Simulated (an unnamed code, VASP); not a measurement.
Al2InN3: VASP beside the unnamed code

INCAR

```
SYSTEM = Al2InN3
PREC = Accurate ; ENCUT = 520
EDIFF = 1E-6 ; ISMEAR = 0
SIGMA = 0.01 ; LREAL = .FALSE.
LASPH = .TRUE. ; NELM = 60
ALGO = Normal ; ISIF = 2
LWAVE = .FALSE. ; LCHARG = .FALSE.
GGA = PE ; NBANDS = 26
```

The input KPOINTS:

```
regular mesh
0
G
  9 9 4
  0 0 0
```

The input POSCAR:

```
Al2InN3
1.0
    3.3182148518      0.0000000000      0.0000000000
   -1.6591074259      2.8736583569      0.0000000000
    0.0000000000      0.0000000000      8.2413716949
Al In N
2 1 3
Direct
    0.0000000000      0.0000000000     -0.0103618362
    0.6666666667      0.3333333333      0.6797713271
    0.3333333333      0.6666666667      0.3363810615
    0.6666666667      0.3333333333      0.9150980303
    0.3333333333      0.6666666667      0.6081832441
    0.0000000000      0.0000000000      0.2209281732
```

Input for the unnamed code:

```yaml
crystal:
  lattice:
    - [3.3182148518, 0.0, 0.0]
    - [-1.6591074259, 2.8736583569, 0.0]
    - [0.0, 0.0, 8.2413716949]
  atoms:
    - { symbol: Al, position: [0.0, 0.0, -0.0103618362] }
    - { symbol: Al, position: [0.6666666667, 0.3333333333, 0.6797713271] }
    - { symbol: In, position: [0.3333333333, 0.6666666667, 0.3363810615] }
    - { symbol: "N", position: [0.6666666667, 0.3333333333, 0.9150980303] }
    - { symbol: "N", position: [0.3333333333, 0.6666666667, 0.6081832441] }
    - { symbol: "N", position: [0.0, 0.0, 0.2209281732] }
kpoints:
  mp_grid: { grid: [9, 9, 4] }
hamiltonian:
  xc: pbe
scf:
  occupations: { method: fixed }
  n_extra_bands: 5
output:
  forces: true
  stress: true
  eigenvalues: true
```

Alike in both runs: task single point; functional PBE; k mesh 9 × 9 × 4; no spin polarisation.

|  | VASP | unnamed code |
| --- | --- | --- |
| version | VASP 6.6.1 | unnamed code |
| potentials or method | VASP PAW PBE potentials, release 64 (Al, In_d, N) | plane waves, PAW |
| plane-wave cutoff (eV) | 520 | 420 |
| occupations | gaussian, width 0.01 eV | fixed |
| valence electrons in the cell | 34 | 34 |

```csv
,VASP,unnamed code,unnamed code less VASP
gap on the k mesh at the Fermi level (eV),0.84,0.86,+0.020
pressure (GPa),-8.6,-8.6,+0.06
"traceless stress, the component that is largest in VASP (GPa)",-0.41,-0.38,+0.033
rms of the force components (eV/Å),0.090,0.088,-0.0016
```

Atom by atom the forces differ by 0.008 eV/Å (rms over components).

How long it took:

- unnamed code: 3.2 s of wall time on 2 threads of an Arm Neoverse V2, started by `dft run input.yaml --threads 2 --pin off --max-ram 3686MiB --backend cpu --events-out ev --progress --plain --runs-dir out`.

Each time is that of a single run on a shared host, so it is rough. A run may also have computed things that aren't shown. The unnamed code was a development build.
